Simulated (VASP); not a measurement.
Si, 2 atoms in the cell. The structure is cubic, space group Fd-3m (No. 227). The conventional cell has a = 5.444 Å, b = 5.444 Å, c = 5.444 Å, α = 90.00°, β = 90.00°, γ = 90.00°. Si (site symmetry -43m) has 4 Si at 2.36 Å within 3.1 Å. 

| Property | Result |
| --- | --- |
| Program | VASP 6.6.1 |
| Task | single point |
| Functional | r2SCAN |
| Potentials or basis | VASP PAW PBE potentials, release 64 (Si) |
| Cutoff | 550 eV |
| k mesh | 10 × 10 × 10 |
| Occupations | gaussian, width 0.02 eV |
| Spin | no spin polarisation |
| Dipole correction | no |
| Further INCAR settings | ALGO = Normal; EDIFF = 1e-06; NBANDS = 11 |

Potentials or basis: VASP PAW PBE potentials, release 64 (Si).

Command:

```sh
$ cat potpaw_PBE.64/Si/POTCAR > POTCAR
$ cp INCAR.step1 INCAR
$ mpirun -np 1 vasp_std > vasp.out
$ cp INCAR.step2 INCAR
$ mpirun -np 1 vasp_std > vasp.out
```

Hardware: 1 thread of Intel(R) Xeon(R) Processor (Emerald Rapids), on a shared host.

**Question.** How long does it take, and how much memory?

**Answer.** It took 65 s on 1 thread of Intel(R) Xeon(R) Processor (Emerald Rapids) (shared host), peak memory 0.17 GiB. Counts: k points 47.
